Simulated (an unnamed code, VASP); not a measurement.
**Two plane-wave programs on Cu**

```
Cu
1.0
     1.23864   -4.03089    0.00000
     1.23864    4.03089    0.00000
     0.00000    0.00000    2.51421
Cu
2
Direct
  0.13404 0.86596 0.25000
  0.86596 0.13404 0.75000
```

Alike in both runs: task single point; functional PBE; k mesh 18 × 18 × 18; occupations gaussian, width 0.15 eV; no spin polarisation.

|  | VASP | unnamed code |
| --- | --- | --- |
| version | VASP 6.6.1 | unnamed code |
| potentials or method | VASP PAW PBE potentials, release 64 (Cu) | scalar-relativistic, plane waves, PAW |
| plane-wave cutoff (eV) | 520 | 520 |
| valence electrons in the cell | 22 | 38 |

```tsv
	VASP	unnamed code	unnamed code less VASP
gap on the k mesh at the Fermi level (eV)	none	none	-
pressure (GPa)	0.7	0.0	-0.68
traceless stress, the component that is largest in VASP (GPa)	0.21	0.15	-0.063
```

A gap of «none» marks a metal or a gap that the smearing closes. VASP's potentials hold 22 valence electrons a cell and the unnamed code's 38, so a difference there can come from the potentials and not from the codes.

How long it took:

- unnamed code: 28 s of wall time on 2 threads of an Arm Neoverse V1, started by `dft run input.yaml --threads 2 --pin off --max-ram 4096MiB --backend cpu --events-out ev --progress --plain --runs-dir out`.

Each time is that of a single run on a host shared with other jobs, which can slow it. A time includes anything else that the run computed. The unnamed code was a development build. These times show the scale of the cost.
